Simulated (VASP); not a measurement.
# Te (R-3m) in VASP: notebook, part 2 of 2

VASP 6.6.1. The steps go on from the part before.

### 4 Single point, PBE (21.31 Å³/atom)

This run uses another cell than the first one, of 21.31 Å³/atom.

Contents of INCAR:

```
ALGO = Normal
EDIFF = 1E-7
ENCUT = 520
GGA = PE
ISIF = 2
ISMEAR = -1
LASPH = True
LCHARG = False
LREAL = False
LWAVE = False
NBANDS = 13
NELM = 80
PREC = Accurate
SIGMA = 0.05
```

Contents of KPOINTS:

```
k-points
0
Gamma
  12 12 12
```

Contents of POSCAR:

```
Te
1.0
    1.9601040904     -1.1316666242      3.2022177594
    0.0000000000      2.2633332484      3.2022177594
   -1.9601040904     -1.1316666242      3.2022177594
Te
2
Direct
    0.2500000000      0.2500000000      0.2500000000
   -0.2500000000     -0.2500000000     -0.2500000000
```

Potentials or basis: VASP PAW PBE potentials, release 64 (Te).

On the command line:

```
$ cat potpaw_PBE.64/Te/POTCAR > POTCAR
$ mpirun -np 1 vasp_std > vasp.out
```

OUTCAR:

```text
EDIFF = 1E-7
   ENCUT = 520
   GGA = PE
   ISIF = 2
   ISMEAR = -1
   LASPH = True
   LREAL = False
   NELM = 80
   PREC = Accurate

 ion  position               nearest neighbor table
   1  0.250  0.250  0.250-   2 2.77   2 2.77   2 2.77   2 2.77   2 2.77   2 2.77
   2  0.750  0.750  0.750-   1 2.77   1 2.77   1 2.77   1 2.77   1 2.77   1 2.77

  LATTYP: Found a trigonal (rhomboedric) cell.
 ALAT       =     3.9213359932
 COS(alpha) =     0.5002875679

  Lattice vectors:

 A1 = (   1.9601040904,  -1.1316666242,   3.2022177594)
[... 581 lines left out ...]
      8      15.0941      0.00000
      9      18.8201      0.00000
     10      19.3739      0.00000
     11      19.8909      0.00000
     12      23.9015      0.00000
     13      24.2986      0.00000

 [... further k-points ...]
[... 5 lines left out ...]
  --------------------------------------------------------------------------------------
  -------------------------------------------------------------------------------------
  Total       15.0061072     15.0061072     15.0219154      0.0000000     -0.0000000      0.0000000
  in kB      564.1295785    564.1295785    564.7238618      0.0000000     -0.0000000      0.0000000
  external PRESSURE =     564.3276730 kB  Pullay stress =       0.0000000 kB

 VOLUME and BASIS-vectors are now :
 -----------------------------------------------------------------------------
  energy-cutoff  :      520.00
  volume of cell :       42.62
      direct lattice vectors                 reciprocal lattice vectors
     1.960104090 -1.131666624  3.202217759     0.255088494 -0.147275411  0.104094524
     0.000000000  2.263333248  3.202217759     0.000000000  0.294550821  0.104094524
    -1.960104090 -1.131666624  3.202217759    -0.255088494 -0.147275411  0.104094524

 POSITION                                       TOTAL-FORCE (eV/Angst)
 -----------------------------------------------------------------------------------
      0.00000      0.00000      2.40166         0.000000     -0.000000     -0.000000
      0.00000      0.00000      7.20499        -0.000000      0.000000      0.000000
 -----------------------------------------------------------------------------------
    total drift:                                0.000000     -0.000000      0.000000

  FREE ENERGIE OF THE ION-ELECTRON SYSTEM (eV)
  ---------------------------------------------------
  free  energy   TOTEN  =        -3.4024231990 eV

  energy  without entropy=       -3.3920662315  energy(sigma->0) =       -3.39724472
```

OSZICAR:

```text
N       E                     dE             d eps       ncg     rms          rms(c)
DAV:   1     0.497129382856E+02    0.49713E+02   -0.49112E+03  4922   0.782E+02
DAV:   2    -0.948337041395E+00   -0.50661E+02   -0.47722E+02  6632   0.129E+02
DAV:   3    -0.341614911637E+01   -0.24678E+01   -0.24363E+01  6151   0.298E+01
DAV:   4    -0.344164982486E+01   -0.25501E-01   -0.25485E-01  5877   0.372E+00
DAV:   5    -0.344203604637E+01   -0.38622E-03   -0.38622E-03  6238   0.484E-01    0.245E+01
DAV:   6    -0.341327944617E+01    0.28757E-01   -0.11668E-02  5579   0.573E-01    0.147E+01
DAV:   7    -0.340265495163E+01    0.10624E-01   -0.19312E-02  5529   0.741E-01    0.409E-01
DAV:   8    -0.340241116865E+01    0.24378E-03   -0.89490E-04  5809   0.178E-01    0.752E-02
DAV:   9    -0.340242064294E+01   -0.94743E-05   -0.24259E-05  6299   0.314E-02    0.387E-02
DAV:  10    -0.340242374190E+01   -0.30990E-05   -0.41608E-06  5859   0.116E-02    0.240E-02
DAV:  11    -0.340242342437E+01    0.31753E-06   -0.66960E-07  5894   0.500E-03    0.488E-03
DAV:  12    -0.340242325986E+01    0.16451E-06   -0.10064E-08  4142   0.720E-04    0.271E-03
DAV:  13    -0.340242319900E+01    0.60864E-07   -0.43530E-09  3392   0.410E-04
   1 F= -.34024232E+01 E0= -.33972447E+01  d E =-.103570E-01
```

Run time: 43 s. Hardware: 1 thread of Intel Xeon 6975P-C (Granite Rapids), shared host; peak memory 0.23 GiB.

Results:

| Property | Result |
| --- | --- |
| Free energy | -3.4024 eV |
| Pressure | 56.4 GPa |
| Band gap on the k mesh | zero (bands 6 and 7 overlap by 3.73 eV) |

Caveat: the cell stands under pressure; spin-orbit coupling is left out, which moves the levels of the heavy elements.

### 5 Single point, PBE (21.31 Å³/atom)

This run uses another cell than the first one, of 21.31 Å³/atom.

Contents of INCAR:

```
SYSTEM = Te
PREC = Accurate ; ENCUT = 520
EDIFF = 1E-7 ; ISMEAR = -1
SIGMA = 0.05 ; LREAL = .False.
LASPH = .True. ; NELM = 100
ALGO = Normal ; ISIF = 2
LWAVE = .False. ; LCHARG = .False.
GGA = PE ; NBANDS = 13
```

Contents of KPOINTS:

```
Automatic mesh
0
Gamma
  12 12 12
  0 0 0
```

POSCAR is that of step 4.

Potentials or basis: VASP PAW PBE potentials, release 64 (Te).

On the command line:

```
$ cat potpaw_PBE.64/Te/POTCAR > POTCAR
$ mpirun -np 1 vasp_std > vasp.out
```

OUTCAR:

```text
SYSTEM = Te
   PREC = Accurate
   ENCUT = 520
   EDIFF = 1E-7
   ISMEAR = -1
   LREAL = .False.
   LASPH = .True.
   NELM = 100
   ISIF = 2
   GGA = PE

 ion  position               nearest neighbor table
   1  0.250  0.250  0.250-   2 2.77   2 2.77   2 2.77   2 2.77   2 2.77   2 2.77
   2  0.750  0.750  0.750-   1 2.77   1 2.77   1 2.77   1 2.77   1 2.77   1 2.77

  LATTYP: Found a trigonal (rhomboedric) cell.
 ALAT       =     3.9213359932
 COS(alpha) =     0.5002875679

  Lattice vectors:

[... 582 lines left out ...]
      8      15.0941      0.00000
      9      18.8201      0.00000
     10      19.3739      0.00000
     11      19.8909      0.00000
     12      23.9015      0.00000
     13      24.2986      0.00000

 [... further k-points ...]
[... 5 lines left out ...]
  --------------------------------------------------------------------------------------
  -------------------------------------------------------------------------------------
  Total       15.0061072     15.0061072     15.0219154      0.0000000     -0.0000000      0.0000000
  in kB      564.1295785    564.1295785    564.7238618      0.0000000     -0.0000000      0.0000000
  external PRESSURE =     564.3276730 kB  Pullay stress =       0.0000000 kB

 VOLUME and BASIS-vectors are now :
 -----------------------------------------------------------------------------
  energy-cutoff  :      520.00
  volume of cell :       42.62
      direct lattice vectors                 reciprocal lattice vectors
     1.960104090 -1.131666624  3.202217759     0.255088494 -0.147275411  0.104094524
     0.000000000  2.263333248  3.202217759     0.000000000  0.294550821  0.104094524
    -1.960104090 -1.131666624  3.202217759    -0.255088494 -0.147275411  0.104094524

 POSITION                                       TOTAL-FORCE (eV/Angst)
 -----------------------------------------------------------------------------------
      0.00000      0.00000      2.40166         0.000000     -0.000000     -0.000000
      0.00000      0.00000      7.20499        -0.000000      0.000000      0.000000
 -----------------------------------------------------------------------------------
    total drift:                                0.000000     -0.000000      0.000000

  FREE ENERGIE OF THE ION-ELECTRON SYSTEM (eV)
  ---------------------------------------------------
  free  energy   TOTEN  =        -3.4024231990 eV

  energy  without entropy=       -3.3920662315  energy(sigma->0) =       -3.39724472
```

OSZICAR:

```text
N       E                     dE             d eps       ncg     rms          rms(c)
DAV:   1     0.497129382856E+02    0.49713E+02   -0.49112E+03  4922   0.782E+02
DAV:   2    -0.948337041395E+00   -0.50661E+02   -0.47722E+02  6632   0.129E+02
DAV:   3    -0.341614911637E+01   -0.24678E+01   -0.24363E+01  6151   0.298E+01
DAV:   4    -0.344164982486E+01   -0.25501E-01   -0.25485E-01  5877   0.372E+00
DAV:   5    -0.344203604637E+01   -0.38622E-03   -0.38622E-03  6238   0.484E-01    0.245E+01
DAV:   6    -0.341327944617E+01    0.28757E-01   -0.11668E-02  5579   0.573E-01    0.147E+01
DAV:   7    -0.340265495163E+01    0.10624E-01   -0.19312E-02  5529   0.741E-01    0.409E-01
DAV:   8    -0.340241116865E+01    0.24378E-03   -0.89490E-04  5809   0.178E-01    0.752E-02
DAV:   9    -0.340242064294E+01   -0.94743E-05   -0.24259E-05  6299   0.314E-02    0.387E-02
DAV:  10    -0.340242374190E+01   -0.30990E-05   -0.41608E-06  5859   0.116E-02    0.240E-02
DAV:  11    -0.340242342437E+01    0.31753E-06   -0.66960E-07  5894   0.500E-03    0.488E-03
DAV:  12    -0.340242325986E+01    0.16451E-06   -0.10064E-08  4142   0.720E-04    0.271E-03
DAV:  13    -0.340242319900E+01    0.60864E-07   -0.43530E-09  3392   0.410E-04
   1 F= -.34024232E+01 E0= -.33972447E+01  d E =-.103570E-01
```

Run time: 42 s. Hardware: 1 thread of Intel Xeon 6975P-C (Granite Rapids), shared host; peak memory 0.23 GiB.

What came out:

* Free energy: -3.4024 eV
* Pressure: 56.4 GPa
* Band gap on the k mesh: zero (bands 6 and 7 overlap by 3.73 eV)

Caveat: the cell stands under pressure; spin-orbit coupling is left out, which moves the levels of the heavy elements.

### 6 The runs side by side

```tsv
cell	gap on the mesh (eV)	pressure (GPa)
a = 3.469 Å, angles 60.0°, 2 atoms	none	220.7
a = 3.709 Å, angles 60.0°, 2 atoms	none	108.6
a = 3.921 Å, angles 60.0°, 2 atoms	none	56.4
```

Alike in all rows: task single point; level PBE; potentials or basis VASP PAW PBE potentials, release 64 (Te); no spin polarisation; k mesh 12 × 12 × 12; cutoff (eV) 520; smearing fermi-dirac 0.05 eV.

Caveats: the cell stands under pressure; spin-orbit coupling is left out, which moves the levels of the heavy elements.

Total energies depend on the potentials used, so only differences within one code and one set of settings carry meaning.
